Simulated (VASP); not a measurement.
# CrGe6Mo2 (P1) in VASP: single point with PBE

Aim: the single point of CrGe6Mo2 with PBE.

Program: VASP 6.6.1. These are calculated values, not measurements. Logs are shortened: lines on timing, memory, paths and dates and some standing lists are left out, and cuts for length are marked.

### Step 1. The cell of the first run

The typed cell holds 9 atoms: a = 4.676 Å, b = 4.733 Å, c = 7.388 Å, α = 81.00°, β = 71.56°, γ = 60.40°.

### Step 2. Single point, PBE

INCAR reads:

```
SYSTEM = CrGe6Mo2
  PREC = Accurate
  ENCUT = 500
  EDIFF = 1E-6
  ISMEAR = 0
  SIGMA = 0.2
  LREAL = .FALSE.
  LASPH = .TRUE.
  NELM = 120
  ALGO = Normal
  ISIF = 2
  LWAVE = .FALSE.
  LCHARG = .FALSE.
  GGA = PE
  NBANDS = 72
  GGA_COMPAT = .FALSE.
```

KPOINTS reads:

```
regular mesh
0
G
  6 6 6
  0 0 0
```

POSCAR reads:

```
CrGe6Mo2
1.0
    4.6760523434      0.0000528721     -0.0002132997
    2.3380696274      4.1156396161      0.0004039935
    2.3377000412      0.0008412786      7.0086698171
Cr Ge Mo
1 6 2
Direct
    0.5000295348     -0.0000141481      0.9999984100
    0.5034045043      0.3225920131      0.6705227534
    0.1740422705      0.3225155739      0.3295025165
    0.8390351473      0.3218454127      0.9999824833
    0.8259121640      0.6775362957      0.6706266545
    0.4966786824      0.6774471696      0.3293802134
    0.1609387454      0.6780380094      1.0000089348
    0.1662197458      0.0000590689      0.6673376828
    0.8337392054      0.9999806049      0.3326403513
```

Potentials or basis: VASP PAW PBE potentials, release 64 (Cr_pv, Ge_d, Mo_sv).

Command:

```console
$ cat potpaw_PBE.64/Cr_pv/POTCAR potpaw_PBE.64/Ge_d/POTCAR potpaw_PBE.64/Mo_sv/POTCAR > POTCAR
$ mpirun -np 1 vasp_std > vasp.out
```

OUTCAR:

```text
SYSTEM = CrGe6Mo2
   PREC = Accurate
   ENCUT = 500
   EDIFF = 1E-6
   ISMEAR = 0
   LREAL = .FALSE.
   LASPH = .TRUE.
   NELM = 120
   ISIF = 2
   GGA = PE

 ion  position               nearest neighbor table
   1  0.500  1.000  1.000-   6 2.66   5 2.66   2 2.66   3 2.66   4 2.69   7 2.69   4 2.69   7 2.69
                             7 2.79   4 2.79   8 3.30   9 3.30   9 3.30   8 3.30
   2  0.503  0.323  0.671-   5 2.65   1 2.66   8 2.69   8 2.69   9 2.72   7 2.73   5 2.76   5 2.76
                             8 2.79   6 2.80
   3  0.174  0.323  0.330-   6 2.65   1 2.66   9 2.69   9 2.69   8 2.71   7 2.73   6 2.76   6 2.76
                             9 2.79   5 2.80
   4  0.839  0.322  1.000-   7 2.65   9 2.68   8 2.68   1 2.69   1 2.69   5 2.73   6 2.73   7 2.76
                             7 2.76   1 2.79
   5  0.826  0.678  0.671-   2 2.65   1 2.66   8 2.69   8 2.69   9 2.71   4 2.73   2 2.76   2 2.76
                             8 2.79   3 2.80
   6  0.497  0.677  0.329-   3 2.65   1 2.66   9 2.69   9 2.69   8 2.72   4 2.73   3 2.76   3 2.76
                             9 2.79   2 2.80
   7  0.161  0.678  0.000-   4 2.65   8 2.68   9 2.68   1 2.69   1 2.69   3 2.73   2 2.73   4 2.76
                             4 2.76   1 2.79
   8  0.166  0.000  0.667-   4 2.68   7 2.68   5 2.69   2 2.69   2 2.69   5 2.69   3 2.71   6 2.72
                             2 2.79   5 2.79   1 3.30   1 3.30   9 3.31   9 3.31
   9  0.834  1.000  0.333-   4 2.68   7 2.68   6 2.69   3 2.69   3 2.69   6 2.69   5 2.71   2 2.72
                             3 2.79   6 2.79   1 3.30   1 3.30   8 3.31   8 3.31

  Warning from LATTYP: Got some problem with cell dimensions!
  Tried to take original basis but could not verify dimensions!
  LATTYP: Found a triclinic cell.
 ALAT       =     4.7333093929
 B/A-ratio  =     1.7390002936
 C/A-ratio  =     1.5609929464
 COS(alpha) =     0.0002210605
 COS(beta)  =     0.1565386384
 COS(gamma) =     0.8694893490

  Lattice vectors:

 A1 = (   2.3379827160,  -4.1155867440,  -0.0006172932)
 A2 = (  -0.0000869114,  -8.2312263601,  -0.0010212867)
 A3 = (   2.3383523022,  -0.0007884065,  -7.0088831168)

Analysis of symmetry for initial positions (statically):
=====================================================================
 Subroutine PRICEL returns:
 Original cell was already a primitive cell.

 Routine SETGRP: Setting up the symmetry group for a
 triclinic supercell.

 Subroutine GETGRP returns: Found  1 space group operations
 (whereof  1 operations were pure point group operations)
 out of a pool of  2 trial point group operations.

The static configuration has the point symmetry C_1 .

Analysis of symmetry for dynamics (positions and initial velocities):
=====================================================================
[... 138 lines left out ...]
   EFERMI =   0.00;   METHOD = LEGACY
   ISMEAR =     0;   SIGMA  =   0.20  broadening in eV -4-tet -1-fermi 0-gaus
   EFERMI_NEDOS =   21; number of points for ismear=-14 and -15
   IALGO  =     38    algorithm
   IMIX   =      4    mixing-type and parameters
     AMIX     =   0.40;   BMIX     =  1.00
     AMIX_MAG =   1.60;   BMIX_MAG =  1.00
  volume/ion in A,a.u.               =      14.99       101.14
  Fermi-wavevector in a.u.,A,eV,Ry     =   1.591830  3.008123 34.476112  2.533923
  Thomas-Fermi vector in A             =   2.690309
   LORBIT       =      0    0 simple, 1 ext, 2 COOP (PROOUT), +10 PAW based schemes
   GGA     = PE    functional components
   LHFCALC =     F    Hartree Fock is set to
   AEXX    =    0.0000 exact exchange contribution
   IVDW    =     0    specifies the selected vdW correction
   LEPSILON=     F    determine dielectric tensor
   LRPA    =     F    only Hartree local field effects (RPA)
 non-spin polarized calculation
 Gauss-broadening in eV      SIGMA  =   0.20
  energy-cutoff  :      500.00
  volume of cell :      134.88
 maximum number of plane-waves:      3449
 NGX is ok and might be reduce to    36
   NGX = 17   NGY = 17   NGZ = 27

 number of electron     123.9999970 magnetization

 Free energy of the ion-electron system (eV)
  ---------------------------------------------------
  ext. energy  EPLUGINS =         0.00000000
  ---------------------------------------------------
  free energy    TOTEN  =       -59.04103788 eV

  energy without entropy =      -58.98976380  energy(sigma->0) =      -59.01540084

 E-fermi :   9.9395     XC(G=0): -12.7212

 val. band max:        9.9233776415   @ k =   0.0000   0.3333   0.1667
 cond. band min:       9.9562904821   @ k =  -0.0000   0.5000   0.5000
 fundamental gap:      0.0329128406
 Fermi energy:         9.9395162483

 k-point     1 :       0.0000    0.0000    0.0000
  band No.  band energies     occupation
      1     -50.8793      2.00000
      2     -50.8681      2.00000
      3     -33.0306      2.00000
      4     -33.0098      2.00000
      5     -32.9526      2.00000
      6     -25.0755      2.00000
[... 1789 lines left out ...]
     71      13.2636      0.00000
     72      13.5332      0.00000

 [... further k-points ...]

------------------------ aborting loop because EDIFF is reached ----------------------------------------

  FORCE on cell =-STRESS in cart. coord.  units (eV):
  Direction    XX          YY          ZZ          XY          YZ          ZX
  --------------------------------------------------------------------------------------
  -------------------------------------------------------------------------------------
  Total        0.1901758      0.1575837      0.2257389     -0.0022032     -0.0278041      0.0084312
  in kB        2.2589661      1.8718277      2.6813951     -0.0261698     -0.3302653      0.1001479
  external PRESSURE =       2.2707296 kB  Pullay stress =       0.0000000 kB

 VOLUME and BASIS-vectors are now :
 -----------------------------------------------------------------------------
  energy-cutoff  :      500.00
  volume of cell :      134.88
      direct lattice vectors                 reciprocal lattice vectors
     4.676052343  0.000052872 -0.000213300     0.213853725 -0.121481989 -0.071315053
     2.338069627  4.115639616  0.000403994    -0.000002749  0.242977163 -0.000028249
     2.337700041  0.000841279  7.008669817     0.000006509 -0.000017703  0.142678258

 POSITION                                       TOTAL-FORCE (eV/Angst)
 -----------------------------------------------------------------------------------
      7.01390      4.11645      7.00896        -0.001102      0.000195     -0.000279
      4.67567      1.32826      4.69950         0.000178     -0.001988      0.004102
      2.33817      1.32764      2.30947        -0.000210     -0.000635     -0.005073
      7.01353      1.32549      7.00850         0.000991     -0.013909      0.000750
      7.01386      2.78910      4.70030        -0.001356      0.001030      0.000806
      4.67641      2.78843      2.30868        -0.002313      0.002651     -0.002203
      2.33788      2.79057      0.00030         0.000757      0.014499      0.000123
      2.33743      0.00081      4.67711         0.004354     -0.002080     -0.016653
      7.01425      4.11588      2.33159        -0.001298      0.000237      0.018427
 -----------------------------------------------------------------------------------
    total drift:                               -0.000031      0.000033      0.000022

  FREE ENERGIE OF THE ION-ELECTRON SYSTEM (eV)
  ---------------------------------------------------
  free  energy   TOTEN  =       -59.0410378775 eV

  energy  without entropy=      -58.9897638043  energy(sigma->0) =      -59.01540084
```

OSZICAR:

```text
N       E                     dE             d eps       ncg     rms          rms(c)
DAV:   1     0.201753646125E+04    0.20175E+04   -0.53055E+04 21240   0.468E+03
DAV:   2     0.365003307828E+03   -0.16525E+04   -0.15967E+04 16192   0.132E+03
DAV:   3    -0.166965896250E+02   -0.38170E+03   -0.36710E+03 16344   0.348E+02
DAV:   4    -0.617094517183E+02   -0.45013E+02   -0.43189E+02 19488   0.112E+02
[... 10 lines left out ...]
DAV:  15    -0.590410644217E+02    0.23662E-03   -0.47993E-04 20304   0.223E-01    0.139E-01
DAV:  16    -0.590410460470E+02    0.18375E-04   -0.60681E-05 19424   0.737E-02    0.848E-02
DAV:  17    -0.590410418637E+02    0.41833E-05   -0.88758E-06 18560   0.488E-02    0.524E-02
DAV:  18    -0.590410385234E+02    0.33403E-05   -0.54760E-06 13256   0.288E-02    0.178E-02
DAV:  19    -0.590410378775E+02    0.64592E-06   -0.16814E-06 10576   0.109E-02
   1 F= -.59041038E+02 E0= -.59015401E+02  d E =-.512741E-01
```

It took 42 min on 1 thread of Intel Xeon 8259CL, shared host; peak memory 0.84 GiB.

What came out:

```
Free energy            : -59.0410 eV
Pressure               : 0.2 GPa
Largest force          : 0.018 eV/Å
Band gap on the k mesh : zero (bands 62 and 63 overlap by 0.52 eV)
```

Forces in eV/Å, atoms in the order of the input:
```
Cr  -0.001  0.000  0.000
Ge   0.000 -0.002  0.004
Ge   0.000 -0.001 -0.005
Ge   0.001 -0.014  0.001
Ge  -0.001  0.001  0.001
Ge  -0.002  0.003 -0.002
Ge   0.001  0.014  0.000
Mo   0.004 -0.002 -0.017
Mo  -0.001  0.000  0.018
```

Levels at points of the mesh, in eV from the Fermi level:
| k point | band 59 | band 60 | band 61 | band 62 | band 63 | band 64 | band 65 | band 66 |
| --- | --- | --- | --- | --- | --- | --- | --- | --- |
| (0.00, 0.00, 0.00) | -1.92 | -1.57 | -1.34 | 0.26 | 1.98 | 1.98 | 2.09 | 2.23 |
| (0.50, 0.00, 0.00) | -1.42 | -1.26 | -1.08 | -0.11 | 0.88 | 0.92 | 1.53 | 1.59 |
| (0.50, 0.50, 0.50) | -1.43 | -1.26 | -1.08 | -0.11 | 0.88 | 0.92 | 1.53 | 1.59 |
| (0.00, 0.50, 0.00) | -1.16 | -0.42 | -0.40 | -0.26 | -0.26 | 0.28 | 0.58 | 0.95 |
| (0.50, 0.50, 0.00) | -1.42 | -1.26 | -1.07 | -0.11 | 0.88 | 0.92 | 1.53 | 1.59 |
| (0.50, 0.00, 0.50) | -1.42 | -1.26 | -1.07 | -0.11 | 0.88 | 0.92 | 1.53 | 1.59 |
| (0.00, 0.00, 0.50) | -1.27 | -1.23 | -1.22 | -1.00 | 0.83 | 1.35 | 1.40 | 1.40 |
| (0.00, 0.50, 0.50) | -0.76 | -0.75 | -0.52 | -0.45 | 0.02 | 0.16 | 0.61 | 1.12 |

Caveat: the run has no spin polarisation. Spin polarisation is off, so any magnetic state and its effect on volume and gap are missing.
